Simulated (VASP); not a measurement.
Input of a VASP 6.6.1 run:

The input INCAR:

```
PREC = Accurate
ENCUT = 400
EDIFF = 1E-6
ISMEAR = 0
SIGMA = 0.01
LREAL = F
LASPH = T
NELM = 120
ALGO = Normal
ISIF = 2
LWAVE = F
LCHARG = F
LDIPOL = T
IDIPOL = 3
DIPOL = 0.5 0.5 0.500
GGA = PE
IVDW = 12
NBANDS = 16
GGA_COMPAT = F
NELMDL = -8
```

File KPOINTS:

```
regular mesh
0
Gamma
  9 9 1
```

The input POSCAR:

```
InAs
1.0
    4.1740000000      0.0000000000      0.0000000000
   -2.0870000000      3.6147900354      0.0000000000
    0.0000000000      0.0000000000     28.0000000000
In As
1 1
Direct
    0.3333333333      0.6666666667      0.5153750000
    0.6666666667      0.3333333333      0.4846250000
```

Potentials or basis: VASP PAW PBE potentials, release 64 (In_d, As).

Run with:

```sh
$ cat potpaw_PBE.64/In_d/POTCAR potpaw_PBE.64/As/POTCAR > POTCAR
$ mpirun -np 1 vasp_std > vasp.out
```

Question: Predict the band gap on the k mesh.

Answer: 1.10 eV (least direct gap 1.15 eV).

Question: Estimate the dispersion energy per atom.

Answer: -0.145 eV.

Forces on the atoms (eV/Å):
```
In   0.000  0.000 -0.234
As   0.000  0.000  0.234
```

Caveat: spin-orbit coupling is left out, which moves the levels of the heavy elements.

The PBE+D3(BJ) single point behind this (2 atoms in its input) took 1.8 min (wall time) on one MPI rank of Intel Xeon 8481C. The host was shared, so the time is rough.
